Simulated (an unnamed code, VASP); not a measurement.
O in VASP and in the unnamed code

```
O
1.0
     1.69153    0.97661    3.76895
    -1.69153    0.97661    3.76895
     0.00000   -1.95321    3.76895
O
2
Direct
  0.94539 0.94539 0.94539
  0.05461 0.05461 0.05461
```

Change from the starting cell: volume scaled by 1.03.

Alike in both runs: task single point; functional PBE; k mesh 8 × 8 × 8; occupations fermi-dirac, width 0.02 eV; collinear spin.

|  | VASP | unnamed code |
| --- | --- | --- |
| version | VASP 6.6.1 | unnamed code |
| potentials or method | VASP PAW PBE potentials, release 64 (O), cutoff 520 eV | all-electron LAPW, scalar-relativistic |

|  | VASP | unnamed code | unnamed code less VASP |
| --- | --- | --- | --- |
| gap on the k mesh at the Fermi level (eV) | 1.36 | 1.36 | +0.001 |
| pressure (GPa) | 0.4 | -1.1 | -1.53 |
| traceless stress, the component that is largest in VASP (GPa) | -0.61 | -4.21 | -3.591 |
| rms of the force components (eV/Å) | 0.074 | 0.668 | +0.5936 |
| net moment per atom (μB) | 1.00 | 1.00 | 0.000 |
| size of the moment on the site where the two differ most (μB) | 0.81 | 0.65 | -0.161 |

Site moments also hang on the region over which each program counts them. Atom by atom the forces differ by 0.594 eV/Å (rms over components). One of these differences is far larger than is usual between the two programs; its cause wasn't traced. The unnamed code ran all-electron here, and VASP with PAW potentials.

Noted on VASP's run: the standard files for N, O and F lose accuracy on very short bonds.
